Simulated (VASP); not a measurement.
Here is a VASP 6.6.1 calculation.

File INCAR:

```
SYSTEM = Al2W3
  PREC = Accurate
  ENCUT = 500
  EDIFF = 1E-7
  ISMEAR = 0
  SIGMA = 0.2
  LREAL = .FALSE.
  LASPH = .TRUE.
  NELM = 120
  ALGO = Normal
  ISIF = 3
  LWAVE = .FALSE.
  LCHARG = .FALSE.
  GGA = PE
  IBRION = 2
  NSW = 36
  EDIFFG = -0.08
  GGA_COMPAT = .FALSE.
  NELMIN = 4
```

Contents of KPOINTS:

```
regular mesh
0
G
  5 5 3
  0 0 0
```

Contents of POSCAR:

```
Al2W3
1.0
    4.1926352300      0.0000000000      0.0000000000
   -2.0963176200      3.6309286200      0.0000000000
    0.0000000000      0.0000000000      5.1484041400
Al W
2 3
Direct
    0.6666666700      0.3333333300      0.5000000000
    0.3333333300      0.6666666700      0.0000000000
    0.0000000000      0.0000000000      0.7454000100
    0.0000000000      0.0000000000      0.2545999900
    0.6666666700      0.3333333300      0.0000000000
```

Potentials or basis: VASP PAW PBE potentials, release 64 (Al, W_sv).

Command:

```console
$ cat potpaw_PBE.64/Al/POTCAR potpaw_PBE.64/W_sv/POTCAR > POTCAR
$ mpirun -np 1 vasp_std > vasp.out
```

(1) What does it give for the relaxed volume?

(2) Estimate the relaxed cell.

(3) Estimate the space group after relaxing (to 0.1 Å).

Results:

(1) 17.70 Å³/atom.

(2) a = 4.454 Å, b = 4.454 Å, c = 5.151 Å, α = 90.00°, β = 90.00°, γ = 120.00°.

(3) P-6m2 (No. 187).

Caveat: the k points lie up to 0.41 Å⁻¹ apart in the final cell.

Cost: the PBE cell relaxation behind this (5 atoms in its input) took 2.8 min on one MPI rank of Intel Xeon 8481C. The host was shared, so the time is rough.
